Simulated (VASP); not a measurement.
The system is SiRu.

```xyz
2
Lattice="2.8966 0.0000 0.0000 0.0000 2.8966 0.0000 0.0000 0.0000 2.8966" Properties=species:S:1:pos:R:3 pbc="T T T"
Ru    0.0000    0.0000    0.0000
Si    1.4483    1.4483    1.4483
```

Base run:

| Quantity | Value |
| --- | --- |
| Program | VASP 6.6.1 |
| Functional | PBE |
| Potentials or basis | VASP PAW PBE potentials, release 64 (Ru_pv, Si) |
| Cutoff | 500 eV |
| k mesh | 9 × 9 × 9 |
| Occupations | fermi-dirac, width 0.05 eV |
| Spin | no spin polarisation |

Its results: band gap on the k mesh zero (band 9 reaches 14.03 eV, above the bottom of band 10 at 13.71 eV); pressure 11.8 GPa.

Problem. The run is repeated on the same cell with these changes: functional from PBE to LDA; potentials or basis from VASP PAW PBE potentials, release 64 (Ru_pv, Si) to VASP PAW LDA potentials, release 64 (Ru_pv, Si). What comes out?

Solution. Band gap on the k mesh zero (band 9 reaches 13.92 eV, above the bottom of band 10 at 13.62 eV); pressure 0.2 GPa.

Wall-clock times with 2 atoms in the input: PBE single point, 4.4 s on one MPI rank of Intel Xeon 6975P-C (Granite Rapids); LDA single point, 18 s on one MPI rank of AMD EPYC 7R43 (Zen 3). The times give a sense of scale, and aren't a controlled comparison. The hosts were shared, so the times are rough.
